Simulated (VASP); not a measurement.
Set up this calculation in VASP 6.6.1, as the native input.

```yaml
Task: single point
Functional: r2SCAN
Potentials_or_basis: VASP PAW PBE potentials, release 64 (Si, C)
Cutoff: 520 eV
k_mesh: 1 × 1 × 1
Occupations: fermi-dirac, width 0.05 eV
Spin: no spin polarisation
Dipole_correction: no
Further_INCAR_settings: LREAL = Auto; ALGO = Normal; EDIFF = 1e-07; NBANDS = 166
```

Si3C:

```
Si C
1.0
     9.80334    0.00000    0.00000
     0.00000    9.80334    0.00000
     0.00000    0.00000    9.80334
Si C
48 16
Cartesian
  0.2581 9.7705 9.7085
  9.5699 9.6918 5.0901
  0.0526 4.9958 0.0709
  0.2079 4.9423 4.9480
  5.2036 0.1324 0.1048
  4.8254 9.5650 5.0405
  4.6825 5.1313 9.5706
  5.0168 4.8447 4.8338
  1.0258 1.3661 6.2913
  6.1408 1.4521 6.0889
  6.3611 6.1387 1.2531
  6.2599 6.0262 6.3210
  2.2754 2.2314 9.7961
  2.2473 2.6797 4.7954
  2.3098 7.2155 9.6500
  2.4546 7.3880 5.1992
  7.2124 2.2951 0.1468
  7.3963 7.5801 4.9484
  3.6433 3.6402 1.1806
  3.7834 3.6245 6.2343
  3.6694 8.6064 1.1420
  8.4574 3.7990 1.4028
  8.5108 3.6403 6.2539
  8.4376 8.4184 0.9890
  2.2618 0.1825 2.2727
  2.5258 9.5664 7.3975
  2.2042 4.9547 2.3863
  2.3931 5.1265 7.3338
  7.1312 0.0027 2.5450
  7.5350 9.5889 7.2226
  3.6505 1.2274 3.6981
  3.9681 1.2815 8.4083
  3.6465 6.2128 3.6725
  8.4037 1.3991 3.9138
  8.7506 1.3094 8.4517
  8.5140 6.0640 3.5395
  8.3749 6.0671 8.5168
  0.1859 2.4807 2.5324
  0.1577 7.1636 2.1706
  0.0403 7.4004 7.2237
  5.1832 2.3210 2.3603
  5.1547 7.5847 2.6471
  4.6128 7.2871 7.4745
  1.0175 3.5536 8.3958
  1.1709 8.5878 3.6856
  6.4954 3.6905 3.6335
  6.0509 3.6759 8.3440
  6.2824 8.3369 8.7381
  1.1425 1.2283 1.1976
  1.2824 6.0803 1.0674
  1.2574 6.2193 6.1667
  6.1917 1.1329 1.3125
  7.3936 2.6247 5.0165
  7.3762 7.1523 9.7538
  3.6568 8.4545 6.2532
  8.6365 8.4675 6.1192
  7.3875 4.9375 2.4740
  7.3681 4.7856 7.3794
  3.4301 6.2036 8.5292
  9.6348 2.5249 7.3197
  4.9625 2.4871 7.2490
  1.2150 3.8199 3.6281
  1.2825 8.4683 8.5236
  6.1297 8.6823 3.8850
```

One way to write it, as run:

POSCAR

```
Si3C
1.0
    9.8033390000      0.0000000000      0.0000000000
    0.0000000000      9.8033390000      0.0000000000
    0.0000000000      0.0000000000      9.8033390000
Si C
48 16
Direct
    0.0263310000      0.9966540000      0.9903280000
    0.9761860000      0.9886260000      0.5192160000
    0.0053640000      0.5096000000      0.0072360000
    0.0212090000      0.5041430000      0.5047290000
    0.5308020000      0.0135030000      0.0106920000
    0.4922150000      0.9756860000      0.5141640000
    0.4776420000      0.5234260000      0.9762600000
    0.5117400000      0.4941850000      0.4930760000
    0.1046420000      0.1393470000      0.6417550000
    0.6263940000      0.1481220000      0.6211040000
    0.6488670000      0.6261830000      0.1278240000
    0.6385450000      0.6147050000      0.6447820000
    0.2321020000      0.2276150000      0.9992610000
    0.2292350000      0.2733480000      0.4891560000
    0.2356180000      0.7360260000      0.9843620000
    0.2503810000      0.7536230000      0.5303480000
    0.7357040000      0.2341180000      0.0149770000
    0.7544650000      0.7732160000      0.5047650000
    0.3716430000      0.3713230000      0.1204320000
    0.3859250000      0.3697260000      0.6359360000
    0.3742990000      0.8779080000      0.1164920000
    0.8627030000      0.3875230000      0.1430920000
    0.8681560000      0.3713360000      0.6379320000
    0.8606860000      0.8587290000      0.1008890000
    0.2307210000      0.0186140000      0.2318330000
    0.2576480000      0.9758300000      0.7545860000
    0.2248450000      0.5054140000      0.2434180000
    0.2441150000      0.5229380000      0.7480900000
    0.7274240000      0.0002750000      0.2596070000
    0.7686140000      0.9781270000      0.7367520000
    0.3723780000      0.1252030000      0.3772310000
    0.4047680000      0.1307160000      0.8577000000
    0.3719680000      0.6337480000      0.3746200000
    0.8572250000      0.1427200000      0.3992270000
    0.8926190000      0.1335700000      0.8621270000
    0.8684840000      0.6185670000      0.3610500000
    0.8542940000      0.6188790000      0.8687670000
    0.0189680000      0.2530490000      0.2583230000
    0.0160850000      0.7307350000      0.2214130000
    0.0041060000      0.7548860000      0.7368640000
    0.5287170000      0.2367580000      0.2407680000
    0.5258100000      0.7736880000      0.2700160000
    0.4705380000      0.7433330000      0.7624470000
    0.1037890000      0.3624840000      0.8564210000
    0.1194400000      0.8760030000      0.3759530000
    0.6625660000      0.3764510000      0.3706340000
    0.6172260000      0.3749650000      0.8511340000
    0.6408450000      0.8504160000      0.8913370000
    0.1165420000      0.1252970000      0.1221670000
    0.1308140000      0.6202290000      0.1088790000
    0.1282580000      0.6344100000      0.6290430000
    0.6315900000      0.1155630000      0.1338870000
    0.7541940000      0.2677310000      0.5117120000
    0.7524200000      0.7295730000      0.9949480000
    0.3730120000      0.8624150000      0.6378600000
    0.8809780000      0.8637330000      0.6241970000
    0.7535670000      0.5036530000      0.2523680000
    0.7515860000      0.4881650000      0.7527420000
    0.3498920000      0.6328070000      0.8700290000
    0.9828120000      0.2575600000      0.7466540000
    0.5062010000      0.2536970000      0.7394380000
    0.1239410000      0.3896560000      0.3700880000
    0.1308230000      0.8638140000      0.8694600000
    0.6252630000      0.8856450000      0.3962900000
```

INCAR.step1

```
SYSTEM = Si3C
PREC = Accurate ; ENCUT = 520
ISMEAR = -1 ; SIGMA = 0.05
LREAL = Auto ; LASPH = .True.
NELM = 80 ; NBANDS = 166
GGA = PE ; ALGO = Normal
EDIFF = 1E-4 ; LWAVE = .True.
LCHARG = .False.
```

INCAR.step2

```
SYSTEM = Si3C
PREC = Accurate ; ENCUT = 520
EDIFF = 1E-7 ; ISMEAR = -1
SIGMA = 0.05 ; LREAL = Auto
LASPH = .True. ; NELM = 80
ALGO = Normal ; ISIF = 2
LWAVE = .False. ; LCHARG = .True.
METAGGA = R2SCAN ; LMIXTAU = .True.
LELF = .True. ; LVHAR = .True.
NBANDS = 166 ; ISTART = 1
```

KPOINTS

```
Automatic mesh
0
Gamma
  1 1 1
  0 0 0
```

Potentials or basis: VASP PAW PBE potentials, release 64 (Si, C).

Command:

```bash
$ cat potpaw_PBE.64/Si/POTCAR potpaw_PBE.64/C/POTCAR > POTCAR
$ cp INCAR.step1 INCAR
$ mpirun -np 1 vasp_gam > vasp.out
$ cp INCAR.step2 INCAR
$ mpirun -np 1 vasp_gam > vasp.out
```

It gave:

| Quantity | Value |
| --- | --- |
| Pressure | 0.7 GPa |
| Largest force | 0.299 eV/Å |

Caveat: the k points lie up to 0.64 Å⁻¹ apart; the PAW data sets were made with another functional, which shifts forces and pressure a little.

Wall time 18 min on 1 thread of Intel(R) Xeon(R) Platinum 8259CL CPU @ 2.50GHz (Skylake/Cascade Lake), on a shared host, peak memory 1.1 GiB.
